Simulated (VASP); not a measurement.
**IrS: single point with PBE**

IrS:

```xyz
2
Lattice="0.0000 2.6365 2.6365 2.6365 0.0000 2.6365 2.6365 2.6365 0.0000" Properties=species:S:1:pos:R:3 pbc="T T T"
Ir    0.0000    0.0000    0.0800
S     1.3182    1.3182    1.3182
```

This cell differs from its parent crystal: atom 1 (Ir) moved 0.08 Å along z.

* Program: VASP 6.6.1
* Task: single point
* Functional: PBE
* Potentials or basis: VASP PAW PBE potentials, release 64 (Ir, S)
* Cutoff: 520 eV
* k mesh: 10 × 10 × 10
* Occupations: gaussian, width 0.05 eV
* Spin: no spin polarisation
* Dipole correction: no
* Further INCAR settings: ALGO = Normal; EDIFF = 1e-07; NBANDS = 14

```yaml
Pressure: 1.1 GPa
Largest_force: 0.953 eV/Å
Band_gap_on_the_k_mesh: zero (an odd number of electrons rules out a gap without spin polarisation)
```

Forces on the atoms (eV/Å):
```
Ir   0.000  0.000 -0.953
S    0.000  0.000  0.953
```

Stress tensor (GPa, compression positive):
```
1.43 4.51 0.00
4.51 1.43 0.00
0.00 0.00 0.35
```

Levels at points of the mesh, in eV from the Fermi level:
| k point | band 4 | band 5 | band 6 | band 7 | band 8 | band 9 | band 10 | band 11 |
| --- | --- | --- | --- | --- | --- | --- | --- | --- |
| (0.00, 0.00, 0.00) | -6.70 | -2.92 | -2.89 | 0.84 | 2.62 | 3.06 | 3.29 | 6.85 |
| (0.50, 0.00, 0.00) | -6.56 | -2.62 | -2.45 | -2.10 | 0.94 | 1.13 | 3.12 | 8.19 |
| (0.00, 0.00, 0.50) | -6.27 | -2.73 | -2.51 | -2.47 | 0.47 | 0.72 | 3.30 | 8.29 |
| (0.50, 0.50, 0.00) | -5.22 | -3.34 | -2.36 | -2.06 | -1.40 | -0.98 | 5.68 | 6.33 |
| (0.00, 0.50, 0.50) | -5.47 | -3.34 | -2.35 | -2.07 | -1.22 | -1.18 | 5.66 | 6.31 |

It took 35 s on 1 thread of Intel(R) Xeon(R) 6975P-C (Granite Rapids) (shared host), peak memory 0.22 GiB.

Caveat: the cell differs from its parent crystal (atom 1 (Ir) moved 0.08 Å along z); spin-orbit coupling is left out, which moves the levels of the heavy elements.
